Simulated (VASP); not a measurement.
# Zr3O (P6_322) in VASP: a series of runs

Zr3O is run at these levels: PBEsol; tasks: single point.

Program: VASP 6.6.1. These are calculated values, not measurements. Logs are shortened: lines on timing, memory, paths and dates and some standing lists are left out, and cuts for length are marked.

## 1. The cell of the first run

Symmetry: P6_322, No. 182, hexagonal system. The conventional cell has a = 5.137 Å, b = 5.137 Å, c = 5.362 Å, α = 90.00°, β = 90.00°, γ = 120.00°. Zr (site symmetry 2) has 2 O at 2.16 Å and 12 Zr at 2.94 to 3.20 Å within 3.2 Å. O (site symmetry 32) has 6 Zr at 2.16 Å within 2.9 Å.

## 2. Single point, PBEsol (strain -0.080 along x and y, +0.040 along z)

INCAR reads:

```
  ALGO = Normal
  EDIFF = 1E-6
  ENCUT = 520
  GGA = PS
  ISIF = 2
  ISMEAR = 0
  LASPH = T
  LCHARG = F
  LREAL = F
  LWAVE = F
  NBANDS = 52
  NELM = 100
  PREC = Accurate
  SIGMA = 0.15
```

KPOINTS reads:

```
k-points
0
Gamma
  12 12 8
```

POSCAR reads:

```
Zr3O
1.0
    5.1367206727      0.0000000000      0.0000000000
   -2.5683603364      4.4485305947      0.0000000000
    0.0000000000      0.0000000000      5.3621703820
Zr O
6 2
Direct
    0.3393912867      0.0000000000      0.0000000000
    0.3393912867      0.3393912867      0.5000000000
    0.0000000000      0.3393912867      0.0000000000
    0.6606087133      0.0000000000      0.5000000000
    0.6606087133      0.6606087133      0.0000000000
    0.0000000000      0.6606087133      0.5000000000
    0.3333333333      0.6666666667      0.2500000000
    0.6666666667      0.3333333333      0.7500000000
```

Potentials or basis: VASP PAW PBE potentials, release 64 (Zr_sv, O).

Started as:

```bash
> cat potpaw_PBE.64/Zr_sv/POTCAR potpaw_PBE.64/O/POTCAR > POTCAR
> mpirun -np 1 vasp_std > vasp.out
```

OUTCAR:

```text
EDIFF = 1E-6
   ENCUT = 520
   GGA = PS
   ISIF = 2
   ISMEAR = 0
   LASPH = T
   LREAL = F
   NELM = 100
   PREC = Accurate

 ion  position               nearest neighbor table
   1  0.339  0.000  0.000-   7 2.16   8 2.16   3 2.94   3 2.94   5 2.94   5 2.94   5 3.02   3 3.02
                             4 3.15   4 3.15   6 3.20   6 3.20   2 3.20   2 3.20
   2  0.339  0.339  0.500-   8 2.16   7 2.16   6 2.94   4 2.94   6 2.94   4 2.94   4 3.02   6 3.02
                             5 3.15   5 3.15   3 3.20   3 3.20   1 3.20   1 3.20
   3  0.000  0.339  0.000-   8 2.16   7 2.16   1 2.94   5 2.94   1 2.94   5 2.94   5 3.02   1 3.02
                             6 3.15   6 3.15   4 3.20   4 3.20   2 3.20   2 3.20
   4  0.661  0.000  0.500-   8 2.16   7 2.16   6 2.94   6 2.94   2 2.94   2 2.94   2 3.02   6 3.02
                             1 3.15   1 3.15   3 3.20   3 3.20   5 3.20   5 3.20
   5  0.661  0.661  0.000-   7 2.16   8 2.16   3 2.94   1 2.94   3 2.94   1 2.94   1 3.02   3 3.02
                             2 3.15   2 3.15   6 3.20   6 3.20   4 3.20   4 3.20
   6  0.000  0.661  0.500-   7 2.16   8 2.16   4 2.94   2 2.94   4 2.94   2 2.94   2 3.02   4 3.02
                             3 3.15   3 3.15   1 3.20   1 3.20   5 3.20   5 3.20
   7  0.333  0.667  0.250-   6 2.16   1 2.16   3 2.16   4 2.16   5 2.16   2 2.16
   8  0.667  0.333  0.750-   3 2.16   4 2.16   6 2.16   1 2.16   2 2.16   5 2.16

  LATTYP: Found a hexagonal cell.
 ALAT       =     5.1367206727
 C/A-ratio  =     1.0438898129

  Lattice vectors:

 A1 = (   5.1367206727,   0.0000000000,   0.0000000000)
 A2 = (  -2.5683603364,   4.4485305947,   0.0000000000)
 A3 = (   0.0000000000,   0.0000000000,   5.3621703820)

Analysis of symmetry for initial positions (statically):
=====================================================================
 Subroutine PRICEL returns:
 Original cell was already a primitive cell.

 Routine SETGRP: Setting up the symmetry group for a
 hexagonal supercell.

 Subroutine GETGRP returns: Found 12 space group operations
 (whereof  6 operations were pure point group operations)
 out of a pool of 24 trial point group operations.

The static configuration has the point symmetry D_3 .
 The point group associated with its full space group is D_6 .

Analysis of symmetry for dynamics (positions and initial velocities):
=====================================================================
 Subroutine PRICEL returns:
 Original cell was already a primitive cell.

 Routine SETGRP: Setting up the symmetry group for a
 hexagonal supercell.

 Subroutine GETGRP returns: Found 12 space group operations
 (whereof  6 operations were pure point group operations)
 out of a pool of 24 trial point group operations.

The dynamic configuration has the point symmetry D_3 .
[... 123 lines left out ...]
   NELECT =      84.0000    total number of electrons
   NUPDOWN=      -1.0000    fix difference up-down
   EMIN   =  10.00;   EMAX   =-10.00  energy-range for DOS
   EFERMI =   0.00;   METHOD = LEGACY
   ISMEAR =     0;   SIGMA  =   0.15  broadening in eV -4-tet -1-fermi 0-gaus
   EFERMI_NEDOS =   21; number of points for ismear=-14 and -15
   IALGO  =     38    algorithm
   IMIX   =      4    mixing-type and parameters
     AMIX     =   0.40;   BMIX     =  1.00
     AMIX_MAG =   1.60;   BMIX_MAG =  1.00
  volume/ion in A,a.u.               =      15.32       103.36
  Fermi-wavevector in a.u.,A,eV,Ry     =   1.443511  2.727841 28.350801  2.083725
  Thomas-Fermi vector in A             =   2.561911
   LORBIT       =      0    0 simple, 1 ext, 2 COOP (PROOUT), +10 PAW based schemes
   GGA     = PS    functional components
   LHFCALC =     F    Hartree Fock is set to
   AEXX    =    0.0000 exact exchange contribution
   IVDW    =     0    specifies the selected vdW correction
   LEPSILON=     F    determine dielectric tensor
   LRPA    =     F    only Hartree local field effects (RPA)
 non-spin polarized calculation
 Gauss-broadening in eV      SIGMA  =   0.15
  energy-cutoff  :      520.00
  volume of cell :      122.53
 maximum number of plane-waves:      3350
 NGX is ok and might be reduce to    40

 number of electron      83.9999995 magnetization

 Free energy of the ion-electron system (eV)
  ---------------------------------------------------
  ext. energy  EPLUGINS =         0.00000000
  ---------------------------------------------------
  free energy    TOTEN  =       -74.98526539 eV

  energy without entropy =      -74.92615146  energy(sigma->0) =      -74.95570842

 E-fermi :  11.3192     XC(G=0): -12.4041

 val. band max:       11.3158489860   @ k =   0.5000   0.0000   0.5000
 cond. band min:      11.3231620898   @ k =   0.1667   0.0000   0.0000
 fundamental gap:      0.0073131038
 Fermi energy:        11.3192291968

 k-point     1 :       0.0000    0.0000    0.0000
  band No.  band energies     occupation
      1     -37.1202      2.00000
      2     -36.9380      2.00000
      3     -36.7511      2.00000
      4     -36.7511      2.00000
      5     -36.7366      2.00000
      6     -36.7366      2.00000
[... 1309 lines left out ...]
     51      14.1585      0.00000
     52      14.5122      0.00000

 [... further k-points ...]

------------------------ aborting loop because EDIFF is reached ----------------------------------------

  FORCE on cell =-STRESS in cart. coord.  units (eV):
  Direction    XX          YY          ZZ          XY          YZ          ZX
  --------------------------------------------------------------------------------------
  -------------------------------------------------------------------------------------
  Total       22.9396916     22.9396916     11.0555928     -0.0000000      0.0000000      0.0000000
  in kB      299.9542470    299.9542470    144.5604447     -0.0000000      0.0000000      0.0000000
  external PRESSURE =     248.1563129 kB  Pullay stress =       0.0000000 kB

 VOLUME and BASIS-vectors are now :
 -----------------------------------------------------------------------------
  energy-cutoff  :      520.00
  volume of cell :      122.53
      direct lattice vectors                 reciprocal lattice vectors
     5.136720673  0.000000000  0.000000000     0.194676733  0.112396664  0.000000000
    -2.568360336  4.448530595  0.000000000     0.000000000  0.224793329  0.000000000
     0.000000000  0.000000000  5.362170382     0.000000000  0.000000000  0.186491650

 POSITION                                       TOTAL-FORCE (eV/Angst)
 -----------------------------------------------------------------------------------
      1.74336      0.00000      0.00000        -0.662555      0.000000     -0.000000
      0.87168      1.50979      2.68109        -0.331277     -0.573789      0.000000
     -0.87168      1.50979      0.00000         0.331277     -0.573789      0.000000
      3.39336      0.00000      2.68109         0.662555      0.000000     -0.000000
      1.69668      2.93874      0.00000         0.331277      0.573789      0.000000
     -1.69668      2.93874      2.68109        -0.331277      0.573789      0.000000
     -0.00000      2.96569      1.34054         0.000000      0.000000      0.000000
      2.56836      1.48284      4.02163         0.000000     -0.000000     -0.000000
 -----------------------------------------------------------------------------------
    total drift:                               -0.000001      0.000000     -0.000000

  FREE ENERGIE OF THE ION-ELECTRON SYSTEM (eV)
  ---------------------------------------------------
  free  energy   TOTEN  =       -74.9852653867 eV

  energy  without entropy=      -74.9261514606  energy(sigma->0) =      -74.95570842
```

stdout:

```text
POSCAR found type information on POSCAR ZrO
 POSCAR found :  2 types and       8 ions
 scaLAPACK will be used
 -----------------------------------------------------------------------------
|                                                                             |
|                                                                             |
|     You enforced a specific xc type in the INCAR file but a different       |
|     I HOPE YOU KNOW WHAT YOU ARE DOING!                                     |
|                                                                             |
 -----------------------------------------------------------------------------

 LDA part: xc-table for (Slater+PW92), standard interpolation
 POSCAR, INCAR and KPOINTS ok, starting setup
 FFT: planning ... GRIDC
 FFT: planning ... GRID_SOFT
 FFT: planning ... GRID
 WAVECAR not read
 entering main loop
```

Run time: 4.2 min. Hardware: 1 thread of Intel Xeon 6975P-C (Granite Rapids), shared host; peak memory 0.55 GiB.

What came out:

- Free energy: -74.9853 eV
- Pressure: 24.8 GPa
- Largest force: 0.663 eV/Å
- Band gap on the k mesh: zero (bands 42 and 43 overlap by 0.19 eV)

Forces on the atoms (eV/Å):
```
Zr  -0.663  0.000  0.000
Zr  -0.331 -0.574  0.000
Zr   0.331 -0.574  0.000
Zr   0.663  0.000  0.000
Zr   0.331  0.574  0.000
Zr  -0.331  0.574  0.000
O    0.000  0.000  0.000
O    0.000  0.000  0.000
```

Caveat: the cell differs from its parent crystal (strain -0.080 along x and y, +0.040 along z); the stress differs along the axes, from 14 to 30 GPa; the PAW data sets were made with another functional, which shifts forces and pressure a little.

## 3. Single point, PBEsol (strain -0.080 along x and y, +0.080 along z)

INCAR reads:

```
SYSTEM = Zr3O
PREC = Accurate ; ENCUT = 520
EDIFF = 1E-6 ; ISMEAR = 0
SIGMA = 0.15 ; LREAL = .FALSE.
LASPH = .TRUE. ; NELM = 80
ALGO = Normal ; ISIF = 2
LWAVE = .FALSE. ; LCHARG = .FALSE.
GGA = PS ; NBANDS = 52
```

KPOINTS reads:

```
Automatic mesh
0
G
  12 12 8
  0 0 0
```

Changes to POSCAR since step 2:

```diff
@@ -4,3 +4,3 @@
    -2.5683603364      4.4485305947      0.0000000000
-    0.0000000000      0.0000000000      5.3621703820
+    0.0000000000      0.0000000000      5.5684077044
 Zr O
```

Potentials or basis: VASP PAW PBE potentials, release 64 (Zr_sv, O).

Started as:

```bash
> cat potpaw_PBE.64/Zr_sv/POTCAR potpaw_PBE.64/O/POTCAR > POTCAR
> mpirun -np 1 vasp_std > vasp.out
```

Wall time 5 min (1 thread of Intel Xeon 6975P-C (Granite Rapids), shared host); peak memory 0.55 GiB.

It converged, with:

```yaml
Free_energy: -75.2537 eV
Pressure: 16.6 GPa
Largest_force: 0.441 eV/Å
Band_gap_on_the_k_mesh: zero (bands 42 and 43 overlap by 0.15 eV)
```

Forces on the atoms (eV/Å):
```
Zr  -0.441  0.000  0.000
Zr  -0.220 -0.382  0.000
Zr   0.220 -0.382  0.000
Zr   0.441  0.000  0.000
Zr   0.220  0.382  0.000
Zr  -0.220  0.382  0.000
O    0.000  0.000  0.000
O    0.000  0.000  0.000
```

Stress tensor (GPa, compression positive):
```
23.01  0.00  0.00
 0.00 23.01  0.00
 0.00  0.00  3.82
```

Levels at points of the mesh, in eV from the Fermi level:
```
           k point  band 38  band 39  band 40  band 41  band 42  band 43  band 44  band 45  band 46  band 47
(0.00, 0.00, 0.00)    -0.83    -0.67    -0.59    -0.59    -0.11     0.82     0.82     0.93     0.93     1.41
(0.50, 0.00, 0.00)    -1.28    -1.22    -1.12    -0.34    -0.07     0.22     0.61     1.05     1.39     1.48
(0.00, 0.00, 0.50)    -1.00    -0.77    -0.77     0.06     0.06     0.42     0.42     0.57     0.57     1.80
(0.50, 0.00, 0.50)    -1.52    -0.90    -0.90    -0.56    -0.56    -0.04    -0.04     1.46     1.46     1.85
```

Caveat: the cell differs from its parent crystal (strain -0.080 along x and y, +0.080 along z); the stress differs along the axes, from 4 to 23 GPa; the PAW data sets were made with another functional, which shifts forces and pressure a little.
